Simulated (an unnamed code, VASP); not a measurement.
## GaSi11N15: VASP beside the unnamed code

```
CELL_PARAMETERS angstrom
7.66339 0.00000 0.00000
-3.83169 6.63669 0.00000
0.00000 0.00000 5.85228
ATOMIC_POSITIONS crystal
Si 0.22791 0.81808 0.37227
Si 0.40062 0.23055 0.12447
Si 0.82199 0.59608 0.12449
Si 0.17315 0.40188 0.37226
Si 0.59679 0.77214 0.37543
Si 0.76681 0.17881 0.12447
Si 0.22789 0.81803 0.87675
Si 0.82123 0.59028 0.62448
Si 0.17314 0.40185 0.87668
Si 0.59680 0.77214 0.87352
Si 0.77867 0.17739 0.62447
N 0.33387 0.66606 0.37943
N 0.66186 0.33580 0.12448
N 0.96621 0.67447 0.37707
N 0.30593 0.96719 0.12449
N 0.67144 0.70771 0.12448
N 0.31580 0.28927 0.36266
N 0.02723 0.34369 0.12447
N 0.70389 0.03415 0.37452
N 0.33386 0.66603 0.86954
N 0.96620 0.67446 0.87190
N 0.68239 0.33411 0.62447
N 0.66964 0.70262 0.62448
N 0.31573 0.28916 0.88626
N 0.03879 0.32680 0.62447
N 0.70390 0.03415 0.87443
Ga 0.39784 0.21048 0.62445
```

Alike in both runs: functional PBE; k mesh 1 × 1 × 1; occupations fermi-dirac, width 0.01 eV; no spin polarisation.

The unnamed code relaxed the structure, and its values are those at the end. VASP's run is a single point on that final structure, the one shown.

|  | VASP | unnamed code |
| --- | --- | --- |
| version | VASP 6.6.1 | unnamed code |
| potentials or method | VASP PAW PBE potentials, release 64 (Si, N, Ga_d), cutoff 520 eV | plane-wave PAW DFT |
| valence electrons in the cell | 132 | 132 |

|  | VASP | unnamed code | unnamed code less VASP |
| --- | --- | --- | --- |
| rms of the force components (eV/Å) | 0.008 | 0.003 | -0.0057 |

Cost of the runs:

- unnamed code: 6.6 s of wall time on 8 threads of an Intel Xeon Platinum 8259CL (Skylake/Cascade Lake), started by `dft run input.yaml --threads 8 --pin off --max-ram 19783MiB --backend cpu --events-out ev --progress --plain --runs-dir out`.

Each run was timed once on a shared host, so it is rough. The unnamed code's time covers its whole relaxation, of 7 steps. The unnamed code was a development build. These times show the scale of the cost.
